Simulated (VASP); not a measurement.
Set up this calculation in VASP 6.6.1, as the native input.

```yaml
Task: single point
Functional: PBEsol
Potentials_or_basis: VASP PAW PBE potentials, release 64 (Sn_d, Te)
Cutoff: 520 eV
k_mesh: 4 × 4 × 4
Occupations: fermi-dirac, width 0.05 eV
Spin: no spin polarisation
Dipole_correction: no
Further_INCAR_settings: ALGO = Normal; EDIFF = 1e-06; NBANDS = 35
```

The structure of SnTe2 lies in POSCAR:

```
SnTe2
1.0
   -3.0419630793      2.2197838317      4.1292738966
    3.0549952150     -4.4423768486      5.5812563799
    3.0464776339      4.4362144312     -5.5912429474
Sn Te
2 4
Direct
    0.7254931523      0.2090893620      0.5195136296
    0.0534283416      0.0488666450      0.0076796119
    0.4172405195     -0.1008073113      0.5211608548
    0.7168303631      0.7261015412     -0.0061811860
    0.3616804116      0.3587605594      0.0060303065
    1.0620920414      0.5318554951      0.5333768501
```

One way to write it, as run:

INCAR

```
SYSTEM = SnTe2
PREC = Accurate
ENCUT = 520
EDIFF = 1E-6
ISMEAR = -1
SIGMA = 0.05
LREAL = .False.
LASPH = .True.
NELM = 100
ALGO = Normal
ISIF = 2
LWAVE = .False.
LCHARG = .False.
GGA = PS
NBANDS = 35
```

KPOINTS

```
regular mesh
0
Gamma
  4 4 4
  0 0 0
```

Potentials or basis: VASP PAW PBE potentials, release 64 (Sn_d, Te).

Run with:

```sh
$ cat potpaw_PBE.64/Sn_d/POTCAR potpaw_PBE.64/Te/POTCAR > POTCAR
$ mpirun -np 1 vasp_std > vasp.out
```

It gave:

```json
{
 "Pressure": "0.0 GPa",
 "Largest force": "0.011 eV/Å",
 "Band gap on the k mesh": "zero (band 26 reaches 7.10 eV, above the bottom of band 27 at 5.96 eV)"
}
```

Caveat: the k points lie up to 0.37 Å⁻¹ apart; the PAW data sets were made with another functional, which shifts forces and pressure a little; spin-orbit coupling is left out, which moves the levels of the heavy elements.

Wall time 4.1 min on 1 thread of Intel(R) Xeon(R) 6975P-C (Granite Rapids) (shared host), peak memory 0.49 GiB.
